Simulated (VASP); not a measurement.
Runs of VASP 6.6.1 on Os. The structure is that of space group Fm-3m (No. 225), or close to it. The cells are those of the table. This isn't the form of Os at room conditions, which is hcp.

```tsv
task	cell	cutoff (eV)	gap on the mesh (eV)	pressure (GPa)
single point	a = 2.764 Å, angles 59.3°, 1 atom	600	none	(b)
electric field gradients	a = 2.793 Å, angles 58.0°, 1 atom	520	none	-18.8
single point	a = 2.737, b = 2.737, c = 2.751 Å, angles 59.8, 59.8, 60.3°, 1 atom	600	none	-16.4
single point	a = 2.764, b = 2.764, c = 2.751 Å, angles 60.2, 60.2, 59.7°, 1 atom	600	none	-23.0
electric field gradients	a = 2.737, b = 2.737, c = 2.751 Å, angles 59.8, 59.8, 60.3°, 1 atom	520	none	(a)
```

Alike in all rows: level PBEsol; potentials or basis VASP PAW PBE potentials, release 64 (Os); no spin polarisation; k mesh 14 × 14 × 14; smearing fermi-dirac 0.05 eV.

Question: Estimate the missing entries.

Answer: (a) -16.5; (b) -19.7.

Caveats: the cell stands under tension; the PAW data sets were made with another functional, which shifts forces and pressure a little; spin-orbit coupling is left out, which moves the levels of the heavy elements.

A k mesh can miss the band edges, and the runs leave out spin-orbit coupling on Os.

A gap of «none» marks levels without a gap at the run's occupations.

Timing: 5 timed runs behind this took 23 to 51 s of wall time each (median 31 s), on one MPI rank of Intel Xeon 8481C. Launch command: `mpirun -np 1 vasp_std > vasp.out`. The hosts were shared, so the times are rough.
